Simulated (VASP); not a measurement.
Write the native input for VASP 6.6.1 that does the following.

| Property | Result |
| --- | --- |
| Task | single point |
| Functional | PBE |
| Potentials or basis | VASP PAW PBE potentials, release 64 (C) |
| Cutoff | 520 eV |
| k mesh | 13 × 13 × 13 |
| Occupations | fermi-dirac, width 0.05 eV |
| Spin | no spin polarisation |
| Dipole correction | no |
| Further INCAR settings | ALGO = Normal; EDIFF = 1e-06; NBANDS = 11 |

The structure of C lies in POSCAR:

```
C
1.0
    0.0000000000      1.8034907658      1.8034907658
    1.8034907658      0.0000000000      1.8034907658
    1.8034907658      1.8034907658      0.0000000000
C
2
Direct
    0.0000000000      0.0000000000      0.0000000000
    0.2500000000      0.2500000000      0.2500000000
```

This cell differs from its parent crystal: volume scaled by 1.03.

One way to write it, as run:

INCAR

```
PREC = Accurate ; ENCUT = 520
EDIFF = 1E-6 ; ISMEAR = -1
SIGMA = 0.05 ; LREAL = F
LASPH = T ; NELM = 80
ALGO = Normal ; ISIF = 2
LWAVE = F ; LCHARG = T
GGA = PE ; LELF = T
LVHAR = T ; NBANDS = 11
```

KPOINTS

```
regular mesh
0
Gamma
  13 13 13
```

Potentials or basis: VASP PAW PBE potentials, release 64 (C).

Launch:

```sh
$ cat potpaw_PBE.64/C/POTCAR > POTCAR
$ mpirun -np 1 vasp_std > vasp.out
```

Results of the run:

```yaml
Pressure: -11.6 GPa
Band_gap_on_the_k_mesh: 4.07 eV, indirect (least direct gap 5.50 eV)
```

It took 15 s on 1 thread of Intel Xeon 8259CL, on a shared host, peak memory 0.12 GiB.
